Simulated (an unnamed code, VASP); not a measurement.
**SnSe in VASP and in the unnamed code**

The input POSCAR:

```
SnSe
1.0
    4.1567675965      0.0000000000      0.0000000000
    0.0000000000      4.1567675965      0.0000000000
    0.0000000000      0.0000000000     11.1555525119
Sn Se
2 2
Direct
    0.5000000000      0.0000000000      0.3722291100
    0.0000000000      0.5000000000      0.6277708900
    0.5000000000      0.0000000000      0.6160394900
    0.0000000000      0.5000000000      0.3839605100
```

File INCAR.step1:

```
PREC     = Accurate       # precision mode
ENCUT    = 520            # plane-wave cutoff, eV
ISMEAR   = 0              # smearing method
SIGMA    = 0.05           # smearing width, eV
LREAL    = F              # projectors in reciprocal space
LASPH    = T              # aspherical terms in the spheres
NELM     = 100            # most SCF steps
NBANDS   = 28             # bands
GGA      = PE             # functional
ALGO     = Normal         # electronic algorithm
EDIFF    = 1E-4           # SCF threshold, eV
LWAVE    = T              # write WAVECAR
LCHARG   = F              # write CHGCAR
```

INCAR.step2

```
PREC     = Accurate       # precision mode
ENCUT    = 520            # plane-wave cutoff, eV
EDIFF    = 1E-6           # SCF threshold, eV
ISMEAR   = 0              # smearing method
SIGMA    = 0.05           # smearing width, eV
LREAL    = F              # projectors in reciprocal space
LASPH    = T              # aspherical terms in the spheres
NELM     = 100            # most SCF steps
ALGO     = Normal         # electronic algorithm
ISIF     = 2              # what is computed and relaxed
LWAVE    = F              # write WAVECAR
LCHARG   = F              # write CHGCAR
METAGGA  = R2SCAN         # meta-GGA
LMIXTAU  = T            
NBANDS   = 28             # bands
ISTART   = 1
```

Contents of KPOINTS:

```
Automatic mesh
0
Gamma
  6 6 4
```

Input for the unnamed code:

```yaml
crystal:
  lattice:
    - [4.1567675965, 0.0, 0.0]
    - [0.0, 4.1567675965, 0.0]
    - [0.0, 0.0, 11.1555525119]
  atoms:
    - { symbol: Sn, position: [0.5, 0.0, 0.37222911] }
    - { symbol: Sn, position: [0.0, 0.5, 0.62777089] }
    - { symbol: Se, position: [0.5, 0.0, 0.61603949] }
    - { symbol: Se, position: [0.0, 0.5, 0.38396051] }
basis:
  ecutwfc: 500
kpoints:
  mp_grid: { grid: [6, 6, 4] }
hamiltonian:
  xc: r2scan
scf:
  occupations: { method: gaussian, width: 0.05 }
output:
  forces: true
  stress: true
  eigenvalues: true
```

Change from the starting cell: strain -0.030 along x and y, +0.015 along z, atoms carried along.

Alike in both runs: task single point; functional r2SCAN; k mesh 6 × 6 × 4; occupations gaussian, width 0.05 eV; no spin polarisation.

|  | VASP | unnamed code |
| --- | --- | --- |
| version | VASP 6.6.1 | unnamed code |
| potentials or method | VASP PAW PBE potentials, release 64 (Sn_d, Se) | scalar-relativistic, plane waves, PAW |
| plane-wave cutoff (eV) | 520 | 500 |
| valence electrons in the cell | 40 | 60 |

|  | VASP | unnamed code | unnamed code less VASP |
| --- | --- | --- | --- |
| gap on the k mesh at the Fermi level (eV) | 1.37 | 1.38 | +0.006 |
| least direct gap on the mesh (eV) | 1.80 | 1.80 | +0.005 |
| rms of the force components (eV/Å) | 0.046 | 0.051 | +0.0055 |

VASP's potentials were made for PBE, not for r2SCAN. Atom by atom the forces differ by 0.008 eV/Å (rms over components). With one functional, cell and mesh, what is left measures potentials, basis and numerics. VASP's potentials hold 40 valence electrons a cell and the unnamed code's 60, so a difference there can come from the potentials and not from the codes.

Time and hardware:

|  | VASP | unnamed code |
| --- | --- | --- |
| wall time | not given | 7 s |
| run on | 1 core | 1 thread |
| processor | Intel Xeon Platinum 8488C (Sapphire Rapids) | AMD EPYC 9R45 (Zen 5) |
| launch command | `mpirun -np 1 vasp_std > vasp.out` | `dft run input.yaml --threads 1 --pin off --max-ram 2560MiB --backend cpu --events-out ev --progress --plain --runs-dir out` |

Each time is that of a single run on a shared host, so it is rough. A time includes anything else that the run computed. The unnamed code was a development build. These times show the scale of the cost.
